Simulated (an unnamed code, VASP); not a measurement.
Two plane-wave programs on Si

```
Si
1.0
     0.00000    5.43000    5.43000
     5.43000    0.00000    5.43000
     5.43000    5.43000    0.00000
Si
17
Direct
  0.00034 0.99900 0.00032
  0.12212 0.12814 0.12179
  0.99436 0.00188 0.50188
  0.12199 0.12808 0.62800
  0.00048 0.50043 0.00046
  0.12487 0.62518 0.12505
  0.00041 0.50036 0.49883
  0.12222 0.62165 0.62812
  0.50225 0.00225 0.99326
  0.62795 0.12815 0.12181
  0.50195 0.00194 0.50194
  0.62576 0.12395 0.62471
  0.49859 0.50044 0.00047
  0.62809 0.62178 0.12201
  0.50251 0.49247 0.50251
  0.62801 0.62167 0.62813
  0.37578 0.87390 0.37472
```

Alike in both runs: functional PBE; k mesh 2 × 2 × 2; occupations gaussian, width 0.02 eV; no spin polarisation.

The unnamed code relaxed the structure, and its values are those at the end. VASP's run is a single point on that final structure, the one shown.

|  | VASP | unnamed code |
| --- | --- | --- |
| version | VASP 6.6.1 | unnamed code |
| potentials or method | VASP PAW PBE potentials, release 64 (Si) | scalar-relativistic, plane waves, PAW |
| plane-wave cutoff (eV) | 520 | 420 |
| valence electrons in the cell | 68 | 68 |

```csv
,VASP,unnamed code,unnamed code less VASP
rms of the force components (eV/Å),0.007,0.007,+0.0001
```

With one functional, cell and mesh, what is left measures potentials, basis and numerics.

The k mesh is coarse, so the values compare programs but aren't converged.

Run times:

|  | unnamed code | VASP |
| --- | --- | --- |
| wall time | 9.3 s | not given |
| run on | 1 thread | 1 core |
| processor | AMD EPYC 9R45 (Zen 5) | Intel Xeon 6975P-C (Granite Rapids) |
| launch command | `dft run input.yaml --threads 1 --pin off --max-ram 3072MiB --backend cpu --events-out ev --progress --plain --runs-dir out` | `mpirun -np 1 vasp_std > vasp.out` |

Each run was timed once on a host shared with other jobs, which can slow it. The unnamed code's time covers its whole relaxation, of 4 steps. The unnamed code was a development build. These times show the scale of the cost.
